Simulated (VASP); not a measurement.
# Cr (Pm-3m) in VASP: notebook

Runs on Cr. Level: RPBE. Tasks: single point, relaxation of cell and atoms.

All numbers are computed with VASP 6.6.1; they aren't measurements. Logs are shortened: lines on timing, memory, paths and dates and some standing lists are left out, and cuts for length are marked.

### 1 The cell of the first run

Symmetry: Pm-3m, No. 221, cubic system. Conventional cell: a = 2.358 Å, b = 2.358 Å, c = 2.358 Å, α = 90.00°, β = 90.00°, γ = 90.00°. Cr (site symmetry m-3m) has 6 Cr at 2.36 Å within 3.1 Å.

This isn't the form of Cr at room conditions, which is bcc.

### 2 Single point, RPBE

Input file INCAR:

```
ALGO = Normal
EDIFF = 1E-6
ENCUT = 500
GGA = RP
GGA_COMPAT = F
ISIF = 2
ISMEAR = -1
LASPH = T
LCHARG = T
LELF = T
LREAL = F
LVHAR = T
LWAVE = F
NBANDS = 12
NELM = 120
PREC = Accurate
SIGMA = 0.1
```

Input file KPOINTS:

```
k-points
0
Gamma
  13 13 13
```

Input file POSCAR:

```
Cr
1.0
    2.3575839339      0.0000000000      0.0000000000
    0.0000000000      2.3575839339      0.0000000000
    0.0000000000      0.0000000000      2.3575839339
Cr
1
Direct
    0.0000000000      0.0000000000      0.0000000000
```

Potentials or basis: VASP PAW PBE potentials, release 64 (Cr_pv).

Command:

```sh
> cat potpaw_PBE.64/Cr_pv/POTCAR > POTCAR
> mpirun -np 1 vasp_std > vasp.out
```

OUTCAR:

```text
EDIFF = 1E-6
   ENCUT = 500
   GGA = RP
   ISIF = 2
   ISMEAR = -1
   LASPH = T
   LREAL = F
   NELM = 120
   PREC = Accurate

 ion  position               nearest neighbor table
   1  0.000  0.000  0.000-

  LATTYP: Found a simple cubic cell.
 ALAT       =     2.3575839339

  Lattice vectors:

 A1 = (   2.3575839339,   0.0000000000,   0.0000000000)
 A2 = (   0.0000000000,   2.3575839339,   0.0000000000)
 A3 = (   0.0000000000,   0.0000000000,   2.3575839339)

Analysis of symmetry for initial positions (statically):
=====================================================================
 Subroutine PRICEL returns:
 Original cell was already a primitive cell.

 Routine SETGRP: Setting up the symmetry group for a
 simple cubic supercell.

 Subroutine GETGRP returns: Found 48 space group operations
 (whereof 48 operations were pure point group operations)
 out of a pool of 48 trial point group operations.

The static configuration has the point symmetry O_h .

Analysis of symmetry for dynamics (positions and initial velocities):
=====================================================================
 Subroutine PRICEL returns:
 Original cell was already a primitive cell.

 Routine SETGRP: Setting up the symmetry group for a
 simple cubic supercell.

 Subroutine GETGRP returns: Found 48 space group operations
 (whereof 48 operations were pure point group operations)
 out of a pool of 48 trial point group operations.

The dynamic configuration has the point symmetry O_h .

 Subroutine INISYM returns: Found 48 space group operations
 (whereof 48 operations are pure point group operations),
 and found     1 'primitive' translations

----------------------------------------------------------------------------------------

                                     Primitive cell

  volume of cell :      13.1039

  direct lattice vectors                    reciprocal lattice vectors
     2.357583934  0.000000000  0.000000000     0.424163053  0.000000000  0.000000000
     0.000000000  2.357583934  0.000000000     0.000000000  0.424163053  0.000000000
     0.000000000  0.000000000  2.357583934     0.000000000  0.000000000  0.424163053

  length of vectors
     2.357583934  2.357583934  2.357583934     0.424163053  0.424163053  0.424163053

  position of ions in fractional coordinates (direct lattice)
     0.000000000  0.000000000  0.000000000

  ion indices of the primitive-cell ions
   primitive index   ion index
                 1           1
[... 73 lines left out ...]
   LREAL  =      F    real-space projection
   EDIFFG = 0.1E-04   stopping-criterion for IOM
   NSW    =      0    number of steps for IOM
   IBRION =     -1    ionic relax: 0-MD 1-quasi-New 2-CG
   NFREE  =      0    steps in history (QN), initial steepest desc. (CG)
   ISIF   =      2    stress and relaxation
   ISYM   =      2    0-nonsym 1-usesym 2-fastsym
   POTIM  = 0.5000    time-step for ionic-motion
   TEBEG  =    0.0;   TEEND  =   0.0 temperature during run
   PSTRESS=    0.0 pullay stress
   NELECT =      12.0000    total number of electrons
   NUPDOWN=      -1.0000    fix difference up-down
   EMIN   =  10.00;   EMAX   =-10.00  energy-range for DOS
   EFERMI =   0.00;   METHOD = LEGACY
   ISMEAR =    -1;   SIGMA  =   0.10  broadening in eV -4-tet -1-fermi 0-gaus
   EFERMI_NEDOS =   21; number of points for ismear=-14 and -15
   IALGO  =     38    algorithm
   IMIX   =      4    mixing-type and parameters
     AMIX     =   0.40;   BMIX     =  1.00
     AMIX_MAG =   1.60;   BMIX_MAG =  1.00
  volume/ion in A,a.u.               =      13.10        88.43
  Fermi-wavevector in a.u.,A,eV,Ry     =   1.589772  3.004233 34.387010  2.527374
  Thomas-Fermi vector in A             =   2.688570
   LORBIT       =      0    0 simple, 1 ext, 2 COOP (PROOUT), +10 PAW based schemes
   GGA     = RP    functional components
   LHFCALC =     F    Hartree Fock is set to
   AEXX    =    0.0000 exact exchange contribution
   IVDW    =     0    specifies the selected vdW correction
   LEPSILON=     F    determine dielectric tensor
   LRPA    =     F    only Hartree local field effects (RPA)
 non-spin polarized calculation
  energy-cutoff  :      500.00
  volume of cell :       13.10
 maximum number of plane-waves:       342
 NGX is ok and might be reduce to    18
   NGX =  9   NGY =  9   NGZ =  9

 number of electron      12.0000017 magnetization

 Free energy of the ion-electron system (eV)
  ---------------------------------------------------
  ext. energy  EPLUGINS =         0.00000000
  ---------------------------------------------------
  free energy    TOTEN  =        -8.00921515 eV

  energy without entropy =       -7.96961294  energy(sigma->0) =       -7.98941405

 E-fermi :   9.4886     XC(G=0): -12.7132

 val. band max:        9.4696598502   @ k =   0.3846   0.1538   0.1538
 cond. band min:       9.5323722016   @ k =   0.3846   0.3077   0.1538
 fundamental gap:      0.0627123514
 Fermi energy:         9.4886399350

 k-point     1 :       0.0000    0.0000    0.0000
  band No.  band energies     occupation
      1     -33.1541      2.00000
      2     -33.1541      2.00000
      3     -33.1541      2.00000
      4       2.2017      2.00000
      5       6.3894      2.00000
      6       6.3894      2.00000
      7      11.8675      0.00000
      8      11.8675      0.00000
      9      11.8675      0.00000
     10      17.0393      0.00000
     11      28.8006      0.00000
     12      28.8006      0.00000
[... 331 lines left out ...]
 k-point    24 :       0.3846    0.3077    0.0000
  band No.  band energies     occupation
      1     -33.9035      2.00000
      2     -33.7015      2.00000
      3     -33.0257      2.00000
      4       5.8994      2.00000
      5       7.3797      2.00000
      6      10.0814      0.00532
      7      10.4467      0.00014
      8      10.8476      0.00000
      9      12.0067      0.00000
     10      17.0351      0.00000
     11      18.2914      0.00000
     12      23.8509      0.00000

 [... further k-points ...]
[... 5 lines left out ...]
  --------------------------------------------------------------------------------------
  -------------------------------------------------------------------------------------
  Total       -0.0242808     -0.0242808     -0.0242808     -0.0000000     -0.0000000      0.0000000
  in kB       -2.9687437     -2.9687437     -2.9687437     -0.0000000     -0.0000000      0.0000000
  external PRESSURE =      -2.9687437 kB  Pullay stress =       0.0000000 kB

 VOLUME and BASIS-vectors are now :
 -----------------------------------------------------------------------------
  energy-cutoff  :      500.00
  volume of cell :       13.10
      direct lattice vectors                 reciprocal lattice vectors
     2.357583934  0.000000000  0.000000000     0.424163053  0.000000000  0.000000000
     0.000000000  2.357583934  0.000000000     0.000000000  0.424163053  0.000000000
     0.000000000  0.000000000  2.357583934     0.000000000  0.000000000  0.424163053

 POSITION                                       TOTAL-FORCE (eV/Angst)
 -----------------------------------------------------------------------------------
      0.00000      0.00000      0.00000         0.000000      0.000000      0.000000
 -----------------------------------------------------------------------------------
    total drift:                                0.000000      0.000000     -0.000000

  FREE ENERGIE OF THE ION-ELECTRON SYSTEM (eV)
  ---------------------------------------------------
  free  energy   TOTEN  =        -8.0092151538 eV

  energy  without entropy=       -7.9696129442  energy(sigma->0) =       -7.98941405
```

OSZICAR:

```text
N       E                     dE             d eps       ncg     rms          rms(c)
DAV:   1     0.828685945898E+02    0.82869E+02   -0.70807E+03  2036   0.114E+03
DAV:   2    -0.771499396059E+01   -0.90584E+02   -0.86991E+02  2044   0.291E+02
DAV:   3    -0.903900023917E+01   -0.13240E+01   -0.13164E+01  2212   0.426E+01
DAV:   4    -0.904728034830E+01   -0.82801E-02   -0.82800E-02  2172   0.335E+00
DAV:   5    -0.904739769258E+01   -0.11734E-03   -0.11734E-03  2248   0.369E-01    0.991E+00
DAV:   6    -0.801921076232E+01    0.10282E+01   -0.36370E+00  2108   0.283E+01    0.168E+00
DAV:   7    -0.801113837730E+01    0.80724E-02   -0.52797E-02  2060   0.335E+00    0.985E-01
DAV:   8    -0.800929512266E+01    0.18433E-02   -0.45258E-03  2180   0.761E-01    0.116E-01
DAV:   9    -0.800923726403E+01    0.57859E-04   -0.43941E-04  2096   0.291E-01    0.411E-02
DAV:  10    -0.800921606893E+01    0.21195E-04   -0.19023E-05  2216   0.654E-02    0.285E-03
DAV:  11    -0.800921499701E+01    0.10719E-05   -0.18975E-07  1340   0.579E-03    0.114E-03
DAV:  12    -0.800921515376E+01   -0.15675E-06   -0.38536E-08  1064   0.264E-03
   1 F= -.80092152E+01 E0= -.79894140E+01  d E =-.396022E-01
```

stdout:

```text
POSCAR found type information on POSCAR Cr
 POSCAR found :  1 types and       1 ions
 scaLAPACK will be used
 -----------------------------------------------------------------------------
|                                                                             |
|                                                                             |
|     You enforced a specific xc type in the INCAR file but a different       |
|     I HOPE YOU KNOW WHAT YOU ARE DOING!                                     |
|                                                                             |
 -----------------------------------------------------------------------------

 LDA part: xc-table for (Slater+PW92), standard interpolation
 POSCAR, INCAR and KPOINTS ok, starting setup
 FFT: planning ... GRIDC
 FFT: planning ... GRID_SOFT
 FFT: planning ... GRID
 WAVECAR not read
 entering main loop
```

Run time: 12 s. Hardware: 1 thread of AMD EPYC 7R43 (Zen 3), shared host; peak memory 0.09 GiB.

What came out:

* Free energy: -8.0092 eV
* Pressure: -0.3 GPa
* Band gap on the k mesh: zero (bands 6 and 7 overlap by 1.46 eV)

Levels at points of the mesh, in eV from the Fermi level:
```tsv
k point	band 4	band 5	band 6	band 7	band 8	band 9
(0.00, 0.00, 0.00)	-7.29	-3.10	-3.10	2.38	2.38	2.38
```

Caveat: the PAW data sets were made with another functional, which shifts forces and pressure a little; the run has no spin polarisation. Spin polarisation is off, so any magnetic state and its effect on volume and gap are missing.

### 3 Relaxation of cell and atoms, RPBE

This run uses another cell than the first one, of 12.95 Å³/atom.

Input file INCAR:

```
  PREC = Accurate
  ENCUT = 500
  EDIFF = 1E-7
  ISMEAR = -1
  SIGMA = 0.1
  LREAL = F
  LASPH = T
  NELM = 120
  ALGO = Normal
  ISIF = 3
  LWAVE = F
  LCHARG = F
  GGA = RP
  IBRION = 2
  NSW = 80
  EDIFFG = -0.01
  GGA_COMPAT = F
  NELMIN = 4
```

Input file KPOINTS:

```
Automatic mesh
0
Gamma
  13 13 13
```

Input file POSCAR:

```
Cr
1.0
    2.3484326893      0.0000000000      0.0000000000
    0.0000000000      2.3484326893      0.0000000000
    0.0000000000      0.0000000000      2.3484326893
Cr
1
Direct
    0.0000000000      0.0000000000      0.0000000000
```

Potentials or basis: VASP PAW PBE potentials, release 64 (Cr_pv).

Command:

```sh
> cat potpaw_PBE.64/Cr_pv/POTCAR > POTCAR
> mpirun -np 1 vasp_std > vasp.out
```

Wall time 24 s (1 thread of AMD EPYC 7R43 (Zen 3), shared host); peak memory 0.09 GiB.

It converged, with:

* Free energy: -8.0090 eV
* Relaxed volume: 13.08 Å³/atom
* Relaxed cell: a = 2.356 Å, b = 2.356 Å, c = 2.356 Å, α = 90.00°, β = 90.00°, γ = 90.00°
* Space group after relaxing (to 0.1 Å): Pm-3m (No. 221)
* Energy gained by relaxing: 0.7 meV/atom
* Ionic steps: 3
* Pressure after relaxing: 0.0 GPa
* Band gap on the k mesh: zero (bands 6 and 7 overlap by 1.47 eV)

The path:
```
step  energy change (eV)  largest force (eV/Å)  pressure (GPa)  volume (Å³)
   1              0.0000                0.0000            1.82        12.95
   2              0.0003                0.0000           -2.03        13.23
   3             -0.0007                0.0000            0.01        13.08
```

Final structure:
```yaml
crystal:
  lattice:
    - [2.35611, 0.00000, 0.00000]
    - [0.00000, 2.35611, 0.00000]
    - [0.00000, 0.00000, 2.35611]
  atoms:
    - { symbol: Cr, position: [0.00000, 0.00000, 0.00000] }
```

Levels at points of the mesh, in eV from the Fermi level:
```
           k point  band 4  band 5  band 6  band 7  band 8  band 9
(0.00, 0.00, 0.00)   -7.29   -3.11   -3.11    2.38    2.38    2.38
```

Caveat: the PAW data sets were made with another functional, which shifts forces and pressure a little; the run has no spin polarisation. Spin polarisation is off, so any magnetic state and its effect on volume and gap are missing.

### 4 Single point, RPBE

Input file INCAR:

```
ALGO = Normal ; EDIFF = 1E-6
ENCUT = 500 ; GGA = RP
GGA_COMPAT = F ; ISIF = 2
ISMEAR = -1 ; LASPH = T
LCHARG = F ; LREAL = F
LWAVE = F ; NBANDS = 12
NELM = 120 ; PREC = Accurate
SIGMA = 0.1
```

Input file KPOINTS:

```
k-points
0
Gamma
  22 22 22
```

Input file POSCAR:

```
Cr
1.0
    2.3575839339      0.0000000000      0.0000000000
    0.0000000000      2.3575839339      0.0000000000
    0.0000000000      0.0000000000      2.3575839339
Cr
1
Direct
    0.0000000000      0.0000000000      0.0000000000
```

Command:

```sh
> cat potpaw_PBE.64/Cr_pv/POTCAR > POTCAR
> mpirun -np 1 vasp_std > vasp.out
```

It took 41 s on 1 thread of AMD EPYC 7R43 (Zen 3), shared host; peak memory 0.12 GiB.

Results (log left out):

* Free energy: -8.0021 eV
* Pressure: 0.1 GPa
* Band gap on the k mesh: zero (bands 6 and 7 overlap by 1.65 eV)

Levels at points of the mesh, in eV from the Fermi level:
```tsv
k point	band 2	band 3	band 4	band 5	band 6	band 7	band 8	band 9	band 10	band 11
(0.00, 0.00, 0.00)	-42.63	-42.63	-7.28	-3.09	-3.09	2.39	2.39	2.39	7.56	19.32
(0.50, 0.00, 0.00)	-42.55	-42.55	-3.06	-2.35	-0.73	0.51	0.51	2.56	7.01	7.59
(0.50, 0.50, 0.00)	-43.45	-42.47	-4.39	-1.66	0.91	0.91	3.58	6.03	6.03	7.55
(0.50, 0.50, 0.50)	-43.32	-43.32	-2.81	-2.81	-2.81	3.68	3.68	7.55	11.06	13.75
```

Caveat: the PAW data sets were made with another functional, which shifts forces and pressure a little; the run has no spin polarisation. Spin polarisation is off, so any magnetic state and its effect on volume and gap are missing.

### 5 Summary

```csv
task,cell,k mesh,gap on the mesh (eV),pressure (GPa)
single point,"a = 2.358 Å, 1 atom",13 × 13 × 13,none,-0.3
relaxation of cell and atoms,"relaxed from a = 2.348 Å, 1 atom",13 × 13 × 13,none,0.0
single point,"a = 2.358 Å, 1 atom",22 × 22 × 22,none,0.1
```

Alike in all rows: level RPBE; potentials or basis VASP PAW PBE potentials, release 64 (Cr_pv); no spin polarisation; cutoff (eV) 500; smearing fermi-dirac 0.1 eV.

Caveats: the PAW data sets were made with another functional, which shifts forces and pressure a little; the run has no spin polarisation.

Total energies depend on the potentials used, so only differences within one code and one set of settings carry meaning.
